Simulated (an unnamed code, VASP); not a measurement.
## TaRh3 in VASP and in the unnamed code

```
Ta Rh
1.0
     3.86584    0.05941   -0.00496
     0.05941    3.89170   -0.13423
    -0.00496   -0.13423    3.85624
Ta Rh
1 3
Direct
  0.00860 0.51625 0.52158
  0.50140 0.98555 0.48550
  0.50746 0.50652 0.97066
  0.96604 0.98434 0.99963
```

Alike in both runs: task single point; functional PBE; k mesh 5 × 5 × 5; occupations tetrahedron; collinear spin; Hubbard terms Rh d U = 2.12 eV.

|  | VASP | unnamed code |
| --- | --- | --- |
| version | VASP 6.6.1 | unnamed code |
| potentials or method | VASP PAW PBE potentials, release 64 (Ta_pv, Rh_pv) | PAW plane waves |
| plane-wave cutoff (eV) | 400 | 420 |
| valence electrons in the cell | 56 | 64 |

The unnamed code gave:

```
gap on the k mesh at the Fermi level (eV)                     : none
pressure (GPa)                                                : 10.6
traceless stress, the component that is largest in VASP (GPa) : 12.50
rms of the force components (eV/Å)                            : 0.964
```

Problem. What did VASP give for the same quantities?

Solution. gap on the k mesh at the Fermi level (eV): none; pressure (GPa): 6.4; traceless stress, the component that is largest in VASP (GPa): 12.26; rms of the force components (eV/Å): 0.899.

The programs project onto different local orbitals, so the same U acts differently, and such runs can settle in different states. Atom by atom the forces differ by 0.067 eV/Å (rms over components). A gap of «none» marks a metal or a gap that the smearing closes. VASP's potentials hold 56 valence electrons a cell and the unnamed code's 64, so a difference there can come from the potentials and not from the codes. The unnamed code's warnings: band table not solved further, filled band counts differ across k points, no starting moments, stability check not made, tetrahedron derivatives may miss energy slope.

Spin-orbit coupling is off throughout.
